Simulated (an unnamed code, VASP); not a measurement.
# Two plane-wave programs on Mg7Te8

```
Mg Te
1.0
     0.00000    5.90586   -5.90586
     5.90586    5.90586    0.00000
     5.90586    0.00000   -5.90586
Mg Te
7 8
Direct
  0.00000 0.00000 0.00000
  0.50000 0.00000 0.00000
  0.50000 0.50000 0.00000
  0.00000 0.00000 0.50000
  0.00000 0.50000 0.50000
  0.50000 0.00000 0.50000
  0.50000 0.50000 0.50000
  0.25000 0.75000 0.25000
  0.24868 0.25132 0.24868
  0.75132 0.74868 0.24868
  0.75132 0.25132 0.24868
  0.24868 0.74868 0.75132
  0.24868 0.25132 0.75132
  0.75132 0.74868 0.75132
  0.75000 0.25000 0.75000
```

Alike in both runs: functional PBEsol; k mesh 4 × 4 × 4; occupations gaussian, width 0.05 eV; no spin polarisation.

The unnamed code relaxed the structure, and its values are those at the end. VASP's run is a single point on that final structure, the one shown.

```csv
,VASP,unnamed code
version,VASP 6.6.1,unnamed code
potentials or method,"VASP PAW PBE potentials, release 64 (Mg, Te)","scalar-relativistic, plane waves, PAW"
plane-wave cutoff (eV),520,420
valence electrons in the cell,62,198
```

|  | VASP | unnamed code | unnamed code less VASP |
| --- | --- | --- | --- |
| gap on the k mesh at the Fermi level (eV) | none | none | - |
| pressure (GPa) | -1.2 | -1.2 | 0.00 |

VASP's potentials were made for PBE, not for PBEsol. A gap of «none» marks a metal or a gap that the smearing closes. With one functional, cell and mesh, what is left measures potentials, basis and numerics. VASP's potentials hold 62 valence electrons a cell and the unnamed code's 198, so a difference there can come from the potentials and not from the codes. The unnamed code's warnings: stress scf threshold loose.

Spin-orbit coupling is off throughout.

How long it took:

- unnamed code: 21 s of wall time on 4 threads of an Arm Neoverse V2, started by `dft run input.yaml --threads 4 --pin off --max-ram 9216MiB --backend cpu --events-out ev --progress --plain --runs-dir out`.

Each run was timed once on a shared host, so it is rough. The unnamed code's time covers its whole relaxation, of 3 steps. The unnamed code was a development build. These times show the scale of the cost.
